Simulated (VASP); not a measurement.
# Bi2Te3 (R3m) in VASP: a series of runs, part 2 of 2

VASP 6.6.1. The steps go on from the part before.

## (4) Single point, LDA

This run uses another cell than the first one, of 36.30 Å³/atom.

Contents of INCAR:

```
PREC     = Accurate       # precision mode
ENCUT    = 520            # plane-wave cutoff, eV
EDIFF    = 1E-6           # SCF threshold, eV
ISMEAR   = -1             # smearing method
SIGMA    = 0.1            # smearing width, eV
LREAL    = False          # projectors in reciprocal space
LASPH    = True           # aspherical terms in the spheres
NELM     = 60             # most SCF steps
ALGO     = Normal         # electronic algorithm
ISIF     = 2              # what is computed and relaxed
LWAVE    = False          # write WAVECAR
LCHARG   = False          # write CHGCAR
GGA      = CA             # functional
NBANDS   = 32             # bands
```

Contents of KPOINTS:

```
Automatic mesh
0
Gamma
  5 5 5
```

Contents of POSCAR:

```
Bi2Te3
1.0
    2.2658891269      1.3082116261     10.2051367918
   -2.2658891269      1.3082116261     10.2051367918
    0.0000000000     -2.6164232522     10.2051367918
Bi Te
2 3
Direct
    0.1880000000      0.1880000000      0.1880000000
    0.5980000000      0.5980000000      0.5980000000
    0.3890000000      0.3890000000      0.3890000000
    0.8000000000      0.8000000000      0.8000000000
    0.0000000000      0.0000000000      0.0000000000
```

Potentials or basis: VASP PAW LDA potentials, release 64 (Bi_d, Te).

Started as:

```sh
$ cat potpaw_LDA.64/Bi_d/POTCAR potpaw_LDA.64/Te/POTCAR > POTCAR
$ mpirun -np 1 vasp_std > vasp.out
```

OUTCAR:

```text
PREC = Accurate
   ENCUT = 520
   EDIFF = 1E-6
   ISMEAR = -1
   LREAL = False
   LASPH = True
   NELM = 60
   ISIF = 2
   GGA = CA

 ion  position               nearest neighbor table
   1  0.188  0.188  0.188-   4 3.11   4 3.11   4 3.11   2 3.51   2 3.51   2 3.51
   2  0.598  0.598  0.598-   5 3.36   5 3.36   5 3.36   1 3.51   1 3.51   1 3.51
   3  0.389  0.389  0.389-   5 3.12   5 3.12   5 3.12   4 3.54   4 3.54   4 3.54
   4  0.800  0.800  0.800-   1 3.11   1 3.11   1 3.11   3 3.54   3 3.54   3 3.54
   5  0.000  0.000  0.000-   3 3.12   3 3.12   3 3.12   2 3.36   2 3.36   2 3.36

  LATTYP: Found a trigonal (rhomboedric) cell.
 ALAT       =    10.5352023300
 COS(alpha) =     0.9074829993

  Lattice vectors:

 A1 = (   2.2658891269,   1.3082116261,  10.2051367918)
 A2 = (  -2.2658891269,   1.3082116261,  10.2051367918)
 A3 = (   0.0000000000,  -2.6164232522,  10.2051367918)

Analysis of symmetry for initial positions (statically):
=====================================================================
 Subroutine PRICEL returns:
 Original cell was already a primitive cell.

 Routine SETGRP: Setting up the symmetry group for a
 trigonal (rhombohedral) supercell.

 Subroutine GETGRP returns: Found  6 space group operations
 (whereof  6 operations were pure point group operations)
 out of a pool of 12 trial point group operations.

The static configuration has the point symmetry C_3v.

Analysis of symmetry for dynamics (positions and initial velocities):
=====================================================================
 Subroutine PRICEL returns:
 Original cell was already a primitive cell.

 Routine SETGRP: Setting up the symmetry group for a
 trigonal (rhombohedral) supercell.

 Subroutine GETGRP returns: Found  6 space group operations
 (whereof  6 operations were pure point group operations)
 out of a pool of 12 trial point group operations.

The dynamic configuration has the point symmetry C_3v.

 Subroutine INISYM returns: Found  6 space group operations
 (whereof  6 operations are pure point group operations),
 and found     1 'primitive' translations

----------------------------------------------------------------------------------------

                                     Primitive cell

  volume of cell :     181.5042

  direct lattice vectors                    reciprocal lattice vectors
     2.265889127  1.308211626 10.205136792     0.220663930  0.127400386  0.032663289
    -2.265889127  1.308211626 10.205136792    -0.220663930  0.127400386  0.032663289
     0.000000000 -2.616423252 10.205136792     0.000000000 -0.254800773  0.032663289

  length of vectors
    10.535202330 10.535202330 10.535202303     0.256885809  0.256885809  0.256885820

  position of ions in fractional coordinates (direct lattice)
     0.188000000  0.188000000  0.188000000
     0.598000000  0.598000000  0.598000000
     0.389000000  0.389000000  0.389000000
     0.800000000  0.800000000  0.800000000
     0.000000000  0.000000000  0.000000000

  ion indices of the primitive-cell ions
   primitive index   ion index
                 1           1
                 2           2
                 3           3
[... 25 lines left out ...]
 ===========================================

 Found     19 irreducible k-points:

 Following reciprocal coordinates:
            Coordinates               Weight
  0.000000  0.000000  0.000000      1.000000
  0.200000  0.000000  0.000000      6.000000
  0.400000  0.000000  0.000000      6.000000
  0.200000  0.200000  0.000000      6.000000
  0.400000  0.200000  0.000000     12.000000
 -0.400000  0.200000 -0.000000     12.000000
[... 11 lines left out ...]
  0.400000  0.400000  0.400000      2.000000
 -0.400000  0.400000  0.400000      6.000000
   k-points           NKPTS =     19   k-points in BZ     NKDIM =     19   number of bands    NBANDS=     32
   number of dos      NEDOS =    301   number of ions     NIONS =      5
   total plane-waves  NPLWV = 512000
   dimension x,y,z NGX =    80 NGY =   80 NGZ =   80
   dimension x,y,z NGXF=   160 NGYF=  160 NGZF=  160
   ions per type =               2   3
   NGX,Y,Z   is equivalent  to a cutoff of  12.62, 12.62, 12.62 a.u.
   NGXF,Y,Z  is equivalent  to a cutoff of  25.25, 25.25, 25.25 a.u.
 SYSTEM =  unknown system
   PREC   = accura    normal or accurate (medium, high low for compatibility)
   ISTART =      0    job   : 0-new  1-cont  2-samecut
   ICHARG =      2    charge: 1-file 2-atom 10-const
   ISPIN  =      1    spin polarized calculation?
   LNONCOLLINEAR =      F non collinear calculations
   LSORBIT =      F    spin-orbit coupling
   LASPH  =      T    aspherical Exc in radial PAW
   ENCUT  =  520.0 eV  38.22 Ry    6.18 a.u.  19.59 19.59 19.59*2*pi/ulx,y,z
   NELM   =     60;   NELMIN=  2; NELMDL= -5     # of ELM steps
   EDIFF  = 0.1E-05   stopping-criterion for ELM
   LREAL  =      F    real-space projection
   EDIFFG = 0.1E-04   stopping-criterion for IOM
   NSW    =      0    number of steps for IOM
   IBRION =     -1    ionic relax: 0-MD 1-quasi-New 2-CG
   NFREE  =      0    steps in history (QN), initial steepest desc. (CG)
   ISIF   =      2    stress and relaxation
   ISYM   =      2    0-nonsym 1-usesym 2-fastsym
   POTIM  = 0.5000    time-step for ionic-motion
   TEBEG  =    0.0;   TEEND  =   0.0 temperature during run
   PSTRESS=    0.0 pullay stress
   NELECT =      48.0000    total number of electrons
   NUPDOWN=      -1.0000    fix difference up-down
   EMIN   =  10.00;   EMAX   =-10.00  energy-range for DOS
   EFERMI =   0.00;   METHOD = LEGACY
   ISMEAR =    -1;   SIGMA  =   0.10  broadening in eV -4-tet -1-fermi 0-gaus
   EFERMI_NEDOS =   21; number of points for ismear=-14 and -15
   IALGO  =     38    algorithm
   IMIX   =      4    mixing-type and parameters
     AMIX     =   0.40;   BMIX     =  1.00
     AMIX_MAG =   1.60;   BMIX_MAG =  1.00
  volume/ion in A,a.u.               =      36.30       244.97
  Fermi-wavevector in a.u.,A,eV,Ry     =   1.050815  1.985753 15.023723  1.104213
  Thomas-Fermi vector in A             =   2.185833
   LORBIT       =      0    0 simple, 1 ext, 2 COOP (PROOUT), +10 PAW based schemes
   GGA     = CA    functional components
   LHFCALC =     F    Hartree Fock is set to
   AEXX    =    0.0000 exact exchange contribution
   IVDW    =     0    specifies the selected vdW correction
   LEPSILON=     F    determine dielectric tensor
   LRPA    =     F    only Hartree local field effects (RPA)
 non-spin polarized calculation
  energy-cutoff  :      520.00
  volume of cell :      181.50
 maximum number of plane-waves:      4934
 NGX is ok and might be reduce to    80

 number of electron      48.0000001 magnetization

 Free energy of the ion-electron system (eV)
  ---------------------------------------------------
  ext. energy  EPLUGINS =         0.00000000
  ---------------------------------------------------
  free energy    TOTEN  =       -19.96169477 eV

  energy without entropy =      -19.88232733  energy(sigma->0) =      -19.92201105

 E-fermi :   5.3171     XC(G=0):  -9.3080

 val. band max:        5.2710606370   @ k =  -0.4000   0.4000   0.4000
 cond. band min:       5.3849945675   @ k =   0.2000   0.2000   0.2000
 fundamental gap:      0.1139339304
 Fermi energy:         5.3170704531

 k-point     1 :       0.0000    0.0000    0.0000
  band No.  band energies     occupation
      1     -17.6866      2.00000
      2     -17.6866      2.00000
      3     -17.6628      2.00000
      4     -17.6628      2.00000
      5     -17.6555      2.00000
      6     -17.1140      2.00000
[... 654 lines left out ...]
     31       9.7344      0.00000
     32      10.0158      0.00000

------------------------ aborting loop because EDIFF is reached ----------------------------------------

  FORCE on cell =-STRESS in cart. coord.  units (eV):
  Direction    XX          YY          ZZ          XY          YZ          ZX
  --------------------------------------------------------------------------------------
  -------------------------------------------------------------------------------------
  Total       -5.0233117     -5.0233112     -6.2148730     -0.0000000     -0.0000000      0.0000000
  in kB      -44.3418666    -44.3418618    -54.8600375     -0.0000000     -0.0000000      0.0000000
  external PRESSURE =     -47.8479219 kB  Pullay stress =       0.0000000 kB

 VOLUME and BASIS-vectors are now :
 -----------------------------------------------------------------------------
  energy-cutoff  :      520.00
  volume of cell :      181.50
      direct lattice vectors                 reciprocal lattice vectors
     2.265889127  1.308211626 10.205136792     0.220663930  0.127400386  0.032663289
    -2.265889127  1.308211626 10.205136792    -0.220663930  0.127400386  0.032663289
     0.000000000 -2.616423252 10.205136792     0.000000000 -0.254800773  0.032663289

 POSITION                                       TOTAL-FORCE (eV/Angst)
 -----------------------------------------------------------------------------------
      0.00000      0.00000      5.75570         0.000000      0.000000      0.450538
      0.00000      0.00000     18.30802         0.000000     -0.000000      0.511423
      0.00000      0.00000     11.90939         0.000000      0.000000      0.416225
      0.00000      0.00000     24.49233         0.000000      0.000000     -0.343775
      0.00000      0.00000      0.00000         0.000000     -0.000000     -1.034410
 -----------------------------------------------------------------------------------
    total drift:                                0.000000      0.000001      0.000704

  FREE ENERGIE OF THE ION-ELECTRON SYSTEM (eV)
  ---------------------------------------------------
  free  energy   TOTEN  =       -19.9616947702 eV

  energy  without entropy=      -19.8823273251  energy(sigma->0) =      -19.92201105
```

Wall time 4 min (1 thread of Intel Xeon 6975P-C (Granite Rapids), shared host); peak memory 0.71 GiB.

Results:

```
Free energy            : -19.9617 eV
Pressure               : -4.8 GPa
Largest force          : 1.034 eV/Å
Band gap on the k mesh : zero (bands 24 and 25 overlap by 0.05 eV)
```

Forces on the atoms (eV/Å):
```
Bi   0.000  0.000  0.451
Bi   0.000  0.000  0.511
Te   0.000  0.000  0.416
Te   0.000  0.000 -0.344
Te   0.000  0.000 -1.034
```

Stress tensor (GPa, compression positive):
```
-4.43  0.00  0.00
 0.00 -4.43  0.00
 0.00  0.00 -5.49
```

Levels at points of the mesh, in eV from the Fermi level:
```tsv
k point	band 21	band 22	band 23	band 24	band 25	band 26	band 27	band 28
(0.00, 0.00, 0.00)	-1.91	-0.52	-0.35	-0.35	-0.14	0.32	0.32	1.99
```

Caveat: the cell stands under tension; spin-orbit coupling is left out, which moves the levels of the heavy elements; forces of over 1 eV/Å act on the atoms, so gaps and moduli don't describe the material at rest.

## (5) The runs side by side

| cell | gap on the mesh (eV) | pressure (GPa) | largest force (eV/Å) |
| --- | --- | --- | --- |
| a = 10.359 Å, angles 24.8°, 5 atoms | none | -3.0 | 1.20 |
| a = 10.448 Å, angles 24.8°, 5 atoms | none | -3.9 | 1.11 |
| a = 10.535 Å, angles 24.8°, 5 atoms | none | -4.8 | 1.03 |

Alike in all rows: task single point; level LDA; potentials or basis VASP PAW LDA potentials, release 64 (Bi_d, Te); no spin polarisation; k mesh 5 × 5 × 5; cutoff (eV) 520; smearing fermi-dirac 0.1 eV.

Caveats: spin-orbit coupling is left out, which moves the levels of the heavy elements; forces of over 1 eV/Å act on the atoms, so gaps and moduli don't describe the material at rest; the cell stands under tension (at least some runs).

Absolute energies hang on the potentials; compare differences alone.

The gap in the log of VASP goes by the Fermi energy; the results here count the filled bands.